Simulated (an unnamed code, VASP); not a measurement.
## HfH5 in VASP and in the unnamed code

```xyz
6
Lattice="0.0000 2.5677 2.5677 2.5677 0.0000 2.5677 2.5677 2.5677 0.0000" Properties=species:S:1:pos:R:3 pbc="T T T"
Hf    0.0000    0.0000    0.0000
H     3.1998    1.9355    1.9355
H     3.1998    3.1998    3.1998
H     1.9355    3.1998    1.9355
H     1.9355    1.9355    3.1998
H     1.2838    1.2838    1.2838
```

Change from the starting cell: species swapped into the ErCu5 type (F-43m, No. 216).

Alike in both runs: functional PBE; k mesh 6 × 6 × 6; occupations gaussian, width 0.1 eV; no spin polarisation.

The unnamed code relaxed the structure, and its values are those at the end. VASP's run is a single point on that final structure, the one shown.

|  | VASP | unnamed code |
| --- | --- | --- |
| version | VASP 6.6.1 | unnamed code |
| potentials or method | VASP PAW PBE potentials, release 64 (Hf_pv, H) | scalar-relativistic, plane waves, PAW |
| plane-wave cutoff (eV) | 520 | 420 |
| valence electrons in the cell | 15 | 31 |

The unnamed code gave:

```
gap on the k mesh at the Fermi level (eV) : none
pressure (GPa)                            : -0.2
```

What did VASP give for the same quantities?

gap on the k mesh at the Fermi level (eV): none; pressure (GPa): -1.2.

A gap of «none» marks a metal or a gap that the smearing closes. VASP's potentials hold 15 valence electrons a cell and the unnamed code's 31, so a difference there can come from the potentials and not from the codes.

Spin-orbit coupling is off throughout.

Cost of the runs:

- unnamed code: 31 s of wall time on 1 thread of an Intel Xeon at 2.5 GHz (Skylake/Cascade Lake), started by `dft run input.yaml --threads 1 --pin off --max-ram 2560MiB --backend cpu --events-out ev --progress --plain --runs-dir out`.

Each run was timed once on a host shared with other jobs, which can slow it. The unnamed code's time covers its whole relaxation, of 8 steps. The unnamed code was a development build. These times show the scale of the cost.
